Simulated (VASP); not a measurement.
Set up this calculation in VASP 6.6.1, as the native input.

| Property | Result |
| --- | --- |
| Task | relaxation of cell and atoms |
| Functional | PBE |
| Potentials or basis | VASP PAW PBE potentials, release 64 (Pr_3, Mo_sv), 4f in core |
| Cutoff | 500 eV |
| k mesh | 16 × 16 × 6 |
| Occupations | gaussian, width 0.1 eV |
| Spin | no spin polarisation |
| Dipole correction | no |
| Further INCAR settings | ALGO = Normal; EDIFF = 1e-07; IBRION = 2; EDIFFG = -0.01; NSW = 100; ISIF = 3 |

The structure of PrMo2 lies in POSCAR:

```
PrMo2
1.0
    3.0189133881      0.0000000000      0.0000000000
    0.0000000000      3.0189133881      0.0000000000
    0.0000000000      0.0000000000      7.3208691409
Pr Mo
1 2
Direct
    0.0000000000      0.0000000000      0.0000000000
    0.5000000000      0.5000000000      0.6492742204
    0.5000000000      0.5000000000      0.3507257796
```

The cell was generated, and may not be a known phase.

These files were run (other wordings do the same):

INCAR

```
SYSTEM = PrMo2
ALGO = Normal
EDIFF = 1E-7
EDIFFG = -0.01
ENCUT = 500
GGA = PE
GGA_COMPAT = .False.
IBRION = 2
ISIF = 3
ISMEAR = 0
LASPH = .True.
LCHARG = .False.
LMAXMIX = 6
LREAL = .False.
LWAVE = .False.
NELM = 200
NELMIN = 4
NSW = 100
PREC = Accurate
SIGMA = 0.1
```

KPOINTS

```
k-points
0
Gamma
  16 16 6
  0 0 0
```

Potentials or basis: VASP PAW PBE potentials, release 64 (Pr_3, Mo_sv), 4f in core.

Command:

```bash
$ cat potpaw_PBE.64/Pr_3/POTCAR potpaw_PBE.64/Mo_sv/POTCAR > POTCAR
$ mpirun -np 1 vasp_std > vasp.out
```

It gave:

```yaml
Relaxed_volume: 22.25 Å³/atom
Relaxed_cell: a = 3.013 Å, b = 3.013 Å, c = 7.350 Å, α = 90.00°, β = 90.00°, γ = 90.00°
Space_group_after_relaxing_to_0.1_Å: P4/mmm (No. 123)
Energy_gained_by_relaxing: 0.4 meV/atom
Ionic_steps: 8
Pressure_after_relaxing: 0.0 GPa
Largest_force_after_relaxing: 0.008 eV/Å
Band_gap_on_the_k_mesh: zero (an odd number of electrons rules out a gap without spin polarisation)
```

Caveat: spin-orbit coupling is left out, which moves the levels of the heavy elements; the 4f electrons are frozen in the core, so they carry no moment and show no levels.

Run time: 32 min on 1 thread of AMD EPYC 7R43 64-Core Processor (Zen 3), on a shared host, peak memory 0.34 GiB.
